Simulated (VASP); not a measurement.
# In2Sb (P6_3/mmc) in VASP: notebook

The runs below take In2Sb through single point, with r2SCAN.

Program: VASP 6.6.1. These are calculated values, not measurements. Logs are shortened: lines on timing, memory, paths and dates and some standing lists are left out, and cuts for length are marked.

## Step 1: The cell of the first run

The structure is hexagonal, space group P6_3/mmc (No. 194). The conventional cell has a = 5.380 Å, b = 5.380 Å, c = 6.723 Å, α = 90.00°, β = 90.00°, γ = 120.00°. Within 4.1 Å of In (site symmetry -6m2) lie 5 Sb at 3.11 to 3.36 Å and 6 In at 3.53 Å. In (site symmetry -3m) has 8 In at 3.36 to 3.53 Å and 6 Sb at 3.53 Å within 4.4 Å. Within 4.1 Å of Sb (site symmetry -6m2) lie 11 In at 3.11 to 3.53 Å.

## Step 2: Single point, r2SCAN

Input file POSCAR:

```
In2Sb
1.0
    5.3799042018      0.0000000000      0.0000000000
   -2.6899521009      4.6591337087      0.0000000000
    0.0000000000      0.0000000000      6.7225520000
In Sb
4 2
Direct
    0.6666666667      0.3333333333      0.2500000000
    0.3333333333      0.6666666667      0.7500000000
    0.0000000000      0.0000000000      0.5000000000
    0.0000000000      0.0000000000      0.0000000000
    0.6666666667      0.3333333333      0.7500000000
    0.3333333333      0.6666666667      0.2500000000
```

Input file INCAR.step1:

```
PREC = Accurate
ENCUT = 520
ISMEAR = 1
SIGMA = 0.1
LREAL = False
LASPH = True
NELM = 80
NBANDS = 40
GGA = PE
ALGO = Normal
EDIFF = 1E-4
LWAVE = True
LCHARG = False
```

Input file INCAR.step2:

```
PREC = Accurate
ENCUT = 520
EDIFF = 1E-7
ISMEAR = 1
SIGMA = 0.1
LREAL = False
LASPH = True
NELM = 80
ALGO = Normal
ISIF = 2
LWAVE = False
LCHARG = True
METAGGA = R2SCAN
LMIXTAU = True
LELF = True
LVHAR = True
NBANDS = 40
ISTART = 1
```

Input file KPOINTS:

```
Automatic mesh
0
Gamma
  12 12 6
```

Potentials or basis: VASP PAW PBE potentials, release 64 (In_d, Sb).

Started as:

```bash
> cat potpaw_PBE.64/In_d/POTCAR potpaw_PBE.64/Sb/POTCAR > POTCAR
> cp INCAR.step1 INCAR
> mpirun -np 1 vasp_std > vasp.out
> cp INCAR.step2 INCAR
> mpirun -np 1 vasp_std > vasp.out
```

OUTCAR:

```text
PREC = Accurate
   ENCUT = 520
   EDIFF = 1E-7
   ISMEAR = 1
   LREAL = False
   LASPH = True
   NELM = 80
   ISIF = 2
   METAGGA = R2SCAN
   ISTART = 1

 ion  position               nearest neighbor table
   1  0.667  0.333  0.250-   6 3.11   6 3.11   6 3.11   5 3.36   5 3.36   3 3.53   4 3.53   3 3.53
                             4 3.53   3 3.53   4 3.53
   2  0.333  0.667  0.750-   5 3.11   5 3.11   5 3.11   6 3.36   6 3.36   3 3.53   4 3.53   4 3.53
                             3 3.53   4 3.53   3 3.53
   3  0.000  0.000  0.500-   4 3.36   4 3.36   1 3.53   5 3.53   6 3.53   2 3.53   1 3.53   5 3.53
                             2 3.53   6 3.53   1 3.53   5 3.53   2 3.53   6 3.53
   4  0.000  0.000  0.000-   3 3.36   3 3.36   1 3.53   5 3.53   6 3.53   2 3.53   1 3.53   5 3.53
                             2 3.53   6 3.53   1 3.53   5 3.53   2 3.53   6 3.53
   5  0.667  0.333  0.750-   2 3.11   2 3.11   2 3.11   1 3.36   1 3.36   3 3.53   4 3.53   3 3.53
                             4 3.53   3 3.53   4 3.53
   6  0.333  0.667  0.250-   1 3.11   1 3.11   1 3.11   2 3.36   2 3.36   3 3.53   4 3.53   4 3.53
                             3 3.53   4 3.53   3 3.53

  LATTYP: Found a hexagonal cell.
 ALAT       =     5.3799042018
 C/A-ratio  =     1.2495672317

  Lattice vectors:

 A1 = (   5.3799042018,   0.0000000000,   0.0000000000)
 A2 = (  -2.6899521009,   4.6591337087,   0.0000000000)
 A3 = (   0.0000000000,   0.0000000000,   6.7225520000)

Analysis of symmetry for initial positions (statically):
=====================================================================
 Subroutine PRICEL returns:
 Original cell was already a primitive cell.

 Routine SETGRP: Setting up the symmetry group for a
 hexagonal supercell.

 Subroutine GETGRP returns: Found 24 space group operations
 (whereof 12 operations were pure point group operations)
 out of a pool of 24 trial point group operations.

The static configuration has the point symmetry D_3d.
 The point group associated with its full space group is D_6h.

Analysis of symmetry for dynamics (positions and initial velocities):
=====================================================================
 Subroutine PRICEL returns:
 Original cell was already a primitive cell.

 Routine SETGRP: Setting up the symmetry group for a
 hexagonal supercell.

 Subroutine GETGRP returns: Found 24 space group operations
 (whereof 12 operations were pure point group operations)
 out of a pool of 24 trial point group operations.

The dynamic configuration has the point symmetry D_3d.
 The point group associated with its full space group is D_6h.

 Subroutine INISYM returns: Found 24 space group operations
 (whereof 12 operations are pure point group operations),
 and found     1 'primitive' translations

----------------------------------------------------------------------------------------

                                     Primitive cell

  volume of cell :     168.5054

  direct lattice vectors                    reciprocal lattice vectors
     5.379904202  0.000000000  0.000000000     0.185876916  0.107316087  0.000000000
    -2.689952101  4.659133709  0.000000000     0.000000000  0.214632175  0.000000000
     0.000000000  0.000000000  6.722552000     0.000000000  0.000000000  0.148753033

  length of vectors
     5.379904202  5.379904202  6.722552000     0.214632175  0.214632175  0.148753033

  position of ions in fractional coordinates (direct lattice)
     0.666666667  0.333333333  0.250000000
     0.333333333  0.666666667  0.750000000
     0.000000000  0.000000000  0.500000000
     0.000000000  0.000000000  0.000000000
     0.666666667  0.333333333  0.750000000
     0.333333333  0.666666667  0.250000000

  ion indices of the primitive-cell ions
   primitive index   ion index
                 1           1
                 2           2
                 3           3
                 4           4
                 5           5
                 6           6

----------------------------------------------------------------------------------------

 KPOINTS: Automatic mesh

Automatic generation of k-mesh.
 Grid dimensions read from file:
 generate k-points for:   12   12    6

 Generating k-lattice:

  Cartesian coordinates                     Fractional coordinates (reciprocal lattice)
     0.015489743  0.008943007  0.000000000     0.083333333  0.000000000  0.000000000
     0.000000000  0.017886015  0.000000000     0.000000000  0.083333333  0.000000000
     0.000000000  0.000000000  0.024792172     0.000000000  0.000000000  0.166666667

  Length of vectors
     0.017886015  0.017886015  0.024792172

  Shift w.r.t. Gamma in fractional coordinates (k-lattice)
     0.000000000  0.000000000  0.000000000

 Subroutine IBZKPT returns following result:
 ===========================================

 Found     76 irreducible k-points:

 Following reciprocal coordinates:
            Coordinates               Weight
  0.000000  0.000000  0.000000      1.000000
  0.083333  0.000000  0.000000      6.000000
  0.166667  0.000000  0.000000      6.000000
  0.250000  0.000000  0.000000      6.000000
  0.333333  0.000000  0.000000      6.000000
  0.416667  0.000000  0.000000      6.000000
[... 16 lines left out ...]
  0.250000  0.000000  0.166667     12.000000
  0.333333  0.000000  0.166667     12.000000
 [... further k-points ...]
   k-points           NKPTS =     76   k-points in BZ     NKDIM =     76   number of bands    NBANDS=     40
   number of dos      NEDOS =    301   number of ions     NIONS =      6
   total plane-waves  NPLWV =  80000
   dimension x,y,z NGX =    40 NGY =   40 NGZ =   50
   dimension x,y,z NGXF=    80 NGYF=   80 NGZF=  100
   ions per type =               4   2
   NGX,Y,Z   is equivalent  to a cutoff of  12.36, 12.36, 12.36 a.u.
   NGXF,Y,Z  is equivalent  to a cutoff of  24.72, 24.72, 24.73 a.u.
 SYSTEM =  unknown system
   PREC   = accura    normal or accurate (medium, high low for compatibility)
   ISTART =      1    job   : 0-new  1-cont  2-samecut
   ICHARG =      0    charge: 1-file 2-atom 10-const
   ISPIN  =      1    spin polarized calculation?
   LNONCOLLINEAR =      F non collinear calculations
   LSORBIT =      F    spin-orbit coupling
   LASPH  =      T    aspherical Exc in radial PAW
   ENCUT  =  520.0 eV  38.22 Ry    6.18 a.u.  10.00 10.00 12.50*2*pi/ulx,y,z
   NELM   =     80;   NELMIN=  2; NELMDL=  0     # of ELM steps
   EDIFF  = 0.1E-06   stopping-criterion for ELM
   LREAL  =      F    real-space projection
   EDIFFG = 0.1E-05   stopping-criterion for IOM
   NSW    =      0    number of steps for IOM
   IBRION =     -1    ionic relax: 0-MD 1-quasi-New 2-CG
   NFREE  =      0    steps in history (QN), initial steepest desc. (CG)
   ISIF   =      2    stress and relaxation
   ISYM   =      2    0-nonsym 1-usesym 2-fastsym
   POTIM  = 0.5000    time-step for ionic-motion
   TEBEG  =    0.0;   TEEND  =   0.0 temperature during run
   PSTRESS=    0.0 pullay stress
   NELECT =      62.0000    total number of electrons
   NUPDOWN=      -1.0000    fix difference up-down
   EMIN   =  10.00;   EMAX   =-10.00  energy-range for DOS
   EFERMI =   0.00;   METHOD = LEGACY
   ISMEAR =     1;   SIGMA  =   0.10  broadening in eV -4-tet -1-fermi 0-gaus
   EFERMI_NEDOS =   21; number of points for ismear=-14 and -15
   IALGO  =     38    algorithm
   IMIX   =      4    mixing-type and parameters
     AMIX     =   0.40;   BMIX     =  1.00
     AMIX_MAG =   1.60;   BMIX_MAG =  1.00
  volume/ion in A,a.u.               =      28.08       189.52
  Fermi-wavevector in a.u.,A,eV,Ry     =   1.173097  2.216833 18.723762  1.376158
  Thomas-Fermi vector in A             =   2.309516
   LORBIT       =      0    0 simple, 1 ext, 2 COOP (PROOUT), +10 PAW based schemes
   METAGGA = R2SCAN    functional components
   LHFCALC =     F    Hartree Fock is set to
   AEXX    =    0.0000 exact exchange contribution
   IVDW    =     0    specifies the selected vdW correction
   LEPSILON=     F    determine dielectric tensor
   LRPA    =     F    only Hartree local field effects (RPA)
 non-spin polarized calculation
 Methfessel and Paxton  Order N= 1 SIGMA  =   0.10
  energy-cutoff  :      520.00
  volume of cell :      168.51
 maximum number of plane-waves:      4578
   NGX = 21   NGY = 21   NGZ = 25

 number of electron      62.0000005 magnetization

 Free energy of the ion-electron system (eV)
  ---------------------------------------------------
  ext. energy  EPLUGINS =         0.00000000
  ---------------------------------------------------
  free energy    TOTEN  =      -141.59027463 eV

  energy without entropy =     -141.58899513  energy(sigma->0) =     -141.58984813

 E-fermi :   7.1807     XC(G=0): -10.5677

 val. band max:        7.1686875053   @ k =   0.0000   0.0000   0.1667
 cond. band min:       7.1825369355   @ k =   0.0833   0.0000   0.5000
 fundamental gap:      0.0138494302
 Fermi energy:         7.1806577196

 k-point     1 :       0.0000    0.0000    0.0000
  band No.  band energies     occupation
      1      -8.2463      2.00000
      2      -8.2387      2.00000
      3      -8.2387      2.00000
      4      -8.1932      2.00000
      5      -8.1932      2.00000
      6      -8.1422      2.00000
[... 32 lines left out ...]
     39       9.6368      0.00000
     40      10.8247      0.00000

 k-point     2 :       0.0833    0.0000    0.0000
  band No.  band energies     occupation
      1      -8.2456      2.00000
      2      -8.2399      2.00000
      3      -8.2362      2.00000
      4      -8.1910      2.00000
      5      -8.1889      2.00000
      6      -8.1382      2.00000
[... 935 lines left out ...]
     39      10.9521      0.00000
     40      12.2911      0.00000

 k-point    24 :       0.3333    0.0000    0.1667
  band No.  band energies     occupation
      1      -8.2321      2.00000
      2      -8.2123      2.00000
      3      -8.2095      2.00000
      4      -8.1695      2.00000
      5      -8.1673      2.00000
      6      -8.1331      2.00000
[... 32 lines left out ...]
     39      11.7879      0.00000
     40      12.0448      0.00000

 [... further k-points ...]

------------------------ aborting loop because EDIFF is reached ----------------------------------------

  FORCE on cell =-STRESS in cart. coord.  units (eV):
  Direction    XX          YY          ZZ          XY          YZ          ZX
  --------------------------------------------------------------------------------------
  -------------------------------------------------------------------------------------
  Total       -0.2922809     -0.2922809     -2.3811975      0.0000000     -0.0000000     -0.0000000
  in kB       -2.7790545     -2.7790545    -22.6408184      0.0000000     -0.0000000     -0.0000000
  external PRESSURE =      -9.3996425 kB  Pullay stress =       0.0000000 kB

 VOLUME and BASIS-vectors are now :
 -----------------------------------------------------------------------------
  energy-cutoff  :      520.00
  volume of cell :      168.51
      direct lattice vectors                 reciprocal lattice vectors
     5.379904202  0.000000000  0.000000000     0.185876916  0.107316087  0.000000000
    -2.689952101  4.659133709  0.000000000     0.000000000  0.214632175  0.000000000
     0.000000000  0.000000000  6.722552000     0.000000000  0.000000000  0.148753033

 POSITION                                       TOTAL-FORCE (eV/Angst)
 -----------------------------------------------------------------------------------
      2.68995      1.55304      1.68064        -0.000000      0.000000      0.000000
     -0.00000      3.10609      5.04191         0.000000      0.000000      0.000000
      0.00000      0.00000      3.36128         0.000000      0.000000     -0.000000
      0.00000      0.00000      0.00000         0.000000      0.000000     -0.000000
      2.68995      1.55304      5.04191        -0.000000     -0.000000      0.000000
     -0.00000      3.10609      1.68064         0.000000     -0.000000     -0.000000
 -----------------------------------------------------------------------------------
    total drift:                               -0.000000     -0.000000     -0.000000

  FREE ENERGIE OF THE ION-ELECTRON SYSTEM (eV)
  ---------------------------------------------------
  free  energy   TOTEN  =      -141.5902746322 eV

  energy  without entropy=     -141.5889951346  energy(sigma->0) =     -141.58984813
```

Run time: 29 min. Hardware: 1 thread of Intel Xeon Platinum 8259CL at 2.50GHz (Skylake/Cascade Lake), shared host; peak memory 0.58 GiB.

Results:

| Item | Value |
| --- | --- |
| Free energy | -141.5903 eV |
| Pressure | -0.9 GPa |
| Band gap on the k mesh | zero (bands 31 and 32 overlap by 2.21 eV) |

Levels at points of the mesh, in eV from the Fermi level:
```csv
k point,band 29,band 30,band 31,band 32,band 33,band 34
"(0.00, 0.00, 0.00)",-1.97,-1.47,-0.74,-0.40,-0.40,0.06
"(0.50, 0.00, 0.00)",-1.90,-1.66,-1.32,1.42,1.63,2.43
"(0.00, 0.00, 0.50)",-2.12,-2.12,-1.18,-1.18,-0.24,-0.24
"(0.50, 0.00, 0.50)",-0.80,-0.80,0.52,0.52,2.56,2.56
```

Caveat: the PAW data sets were made with another functional, which shifts forces and pressure a little; spin-orbit coupling is left out, which moves the levels of the heavy elements.

## Step 3: Single point, r2SCAN

POSCAR is that of step 2.

Input file INCAR.step1:

```
  PREC = Accurate
  ENCUT = 520
  ISMEAR = 0
  SIGMA = 0.1
  LREAL = F
  LASPH = T
  NELM = 60
  ISYM = 0
  NBANDS = 40
  GGA = PE
  ALGO = Normal
  EDIFF = 1E-4
  LWAVE = T
  LCHARG = F
```

Input file INCAR.step2:

```
  PREC = Accurate
  ENCUT = 520
  EDIFF = 1E-7
  ISMEAR = 0
  SIGMA = 0.1
  LREAL = F
  LASPH = T
  NELM = 60
  ALGO = Normal
  ISIF = 2
  LWAVE = F
  LCHARG = F
  METAGGA = R2SCAN
  LMIXTAU = T
  ISYM = 0
  NBANDS = 40
  ISTART = 1
```

Input file KPOINTS:

```
Automatic mesh
0
Gamma
  6 6 6
  0.5 0.5 0.5
```

Potentials or basis: VASP PAW PBE potentials, release 64 (In_d, Sb).

Started as:

```bash
> cat potpaw_PBE.64/In_d/POTCAR potpaw_PBE.64/Sb/POTCAR > POTCAR
> cp INCAR.step1 INCAR
> mpirun -np 1 vasp_std > vasp.out
> cp INCAR.step2 INCAR
> mpirun -np 1 vasp_std > vasp.out
```

It took 3.5 h on 1 thread of Oxide Virtual Turin-like, shared host; peak memory 1.5 GiB.

It converged, with:

```yaml
Free_energy: -141.6431 eV
Pressure: -1.0 GPa
Band_gap_on_the_k_mesh: zero (bands 31 and 32 overlap by 1.48 eV)
```

Stress tensor (GPa, compression positive):
```
-0.48  0.00  0.00
 0.00 -0.48  0.00
 0.00  0.00 -2.11
```

Levels at points of the mesh, in eV from the Fermi level:
```csv
k point,band 29,band 30,band 31,band 32,band 33,band 34
"(0.08, 0.08, 0.08)",-1.59,-1.07,-0.85,-0.70,0.01,0.50
```

Caveat: the PAW data sets were made with another functional, which shifts forces and pressure a little; spin-orbit coupling is left out, which moves the levels of the heavy elements.

The gap in the log of VASP goes by the Fermi energy; the results here count the filled bands.